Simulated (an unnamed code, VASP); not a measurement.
**TiB: VASP beside the unnamed code**

POSCAR

```
TiB
1.0
    0.0000000000      2.1535250000      1.9959500000
    2.1535250000      0.0000000000      1.9959500000
    2.1535250000      2.1535250000      0.0000000000
Ti B
1 1
Direct
    0.7500000000      0.7500000000      0.7500000000
    0.0000000000      0.0000000000      0.0000000000
```

File INCAR.step1:

```
  PREC = Accurate
  ENCUT = 520
  ISMEAR = 0
  SIGMA = 0.15
  LREAL = F
  LASPH = T
  NELM = 100
  NBANDS = 14
  GGA = PE
  ALGO = Normal
  EDIFF = 1E-4
  LWAVE = T
  LCHARG = F
```

INCAR.step2

```
  PREC = Accurate
  ENCUT = 520
  EDIFF = 1E-6
  ISMEAR = 0
  SIGMA = 0.15
  LREAL = F
  LASPH = T
  NELM = 100
  ALGO = Normal
  ISIF = 2
  LWAVE = F
  LCHARG = T
  METAGGA = R2SCAN
  LMIXTAU = T
  LELF = T
  LVHAR = T
  NBANDS = 14
  ISTART = 1
```

KPOINTS

```
regular mesh
0
Gamma
  20 20 20
```

Input for the unnamed code:

```yaml
crystal:
  lattice:
    - [0.0, 2.153525, 1.99595]
    - [2.153525, 0.0, 1.99595]
    - [2.153525, 2.153525, 0.0]
  atoms:
    - { symbol: Ti, position: [0.75, 0.75, 0.75] }
    - { symbol: B, position: [0.0, 0.0, 0.0] }
basis:
  ecutwfc: 500
kpoints:
  mp_grid: { grid: [20, 20, 20] }
hamiltonian:
  xc: r2scan
scf:
  occupations: { method: gaussian, width: 0.15 }
output:
  forces: true
  stress: true
  eigenvalues: true
```

Change from the starting cell: strain +0.025 along x and y, -0.050 along z, atoms carried along.

Alike in both runs: task single point; functional r2SCAN; k mesh 20 × 20 × 20; occupations gaussian, width 0.15 eV; no spin polarisation.

|  | VASP | unnamed code |
| --- | --- | --- |
| version | VASP 6.6.1 | unnamed code |
| potentials or method | VASP PAW PBE potentials, release 64 (Ti_sv, B) | scalar-relativistic, plane waves, PAW |
| plane-wave cutoff (eV) | 520 | 500 |
| valence electrons in the cell | 15 | 15 |

The unnamed code gave:

```
gap on the k mesh at the Fermi level (eV)                     : none
pressure (GPa)                                                : 121.2
traceless stress, the component that is largest in VASP (GPa) : -14.45
```

Question: Estimate VASP's values.

Answer: gap on the k mesh at the Fermi level (eV): none; pressure (GPa): 122.1; traceless stress, the component that is largest in VASP (GPa): -14.47.

VASP's potentials were made for PBE, not for r2SCAN. A gap of «none» marks a metal or a gap that the smearing closes. Both programs put the cell under a high pressure, so it lies far from rest at this level. The functional is the same, so the differences come from potentials, cutoffs and numerics.

Noted on VASP's run: the cell as given lies far from equilibrium.

Run times:

|  | VASP | unnamed code |
| --- | --- | --- |
| wall time | not given | 13 s |
| run on | 1 core | 1 thread |
| processor | AMD EPYC 7R13 | Intel Xeon 6975P-C (Granite Rapids) |
| launch command | `mpirun -np 1 vasp_std > vasp.out` | `dft run input.yaml --threads 1 --pin off --max-ram 2560MiB --backend cpu --events-out ev --progress --plain --runs-dir out` |

Each run was timed once on a shared host, so it is rough. A time includes anything else that the run computed. The unnamed code was a development build.
